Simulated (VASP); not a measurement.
Write the native input for VASP 6.6.1 that does the following.

- Task: single point
- Functional: PBE
- Dispersion: D3(BJ)
- Potentials or basis: VASP PAW PBE potentials, release 64 (Sb)
- Cutoff: 520 eV
- k mesh: 18 × 18 × 10
- Occupations: gaussian, width 0.15 eV
- Spin: no spin polarisation
- Dipole correction: no
- Further INCAR settings: ALGO = Normal; EDIFF = 1e-07; NBANDS = 12

The structure of Sb lies in POSCAR:

```
Sb
1.0
    3.3184651768      0.0000000000      0.0000000000
   -1.6592325884      2.8738751447      0.0000000000
    0.0000000000      0.0000000000      5.4899000000
Sb
2
Direct
    0.3333333333      0.6666666667      0.2500000000
    0.6666666667      0.3333333333      0.7500000000
```

This isn't the form of Sb at room conditions, which is rhombohedral.

This cell differs from its parent crystal: strain -0.015 along x and y, +0.030 along z.

One way to write it, as run:

INCAR

```
SYSTEM = Sb
PREC = Accurate
ENCUT = 520
EDIFF = 1E-7
ISMEAR = 0
SIGMA = 0.15
LREAL = .False.
LASPH = .True.
NELM = 80
ALGO = Normal
ISIF = 2
LWAVE = .False.
LCHARG = .False.
GGA = PE
IVDW = 12
NBANDS = 12
```

KPOINTS

```
regular mesh
0
Gamma
  18 18 10
  0 0 0
```

Potentials or basis: VASP PAW PBE potentials, release 64 (Sb).

Launch:

```console
$ cat potpaw_PBE.64/Sb/POTCAR > POTCAR
$ mpirun -np 1 vasp_std > vasp.out
```

It gave:

- Pressure: -0.3 GPa
- Band gap on the k mesh: zero (bands 5 and 6 overlap by 8.03 eV)
- Dispersion energy per atom: -0.540 eV

Caveat: the cell differs from its parent crystal (strain -0.015 along x and y, +0.030 along z); spin-orbit coupling is left out, which moves the levels of the heavy elements.

Run time: 110 s on 1 thread of AMD EPYC 7R13 Processor (Zen 3), on a shared host, peak memory 0.23 GiB.
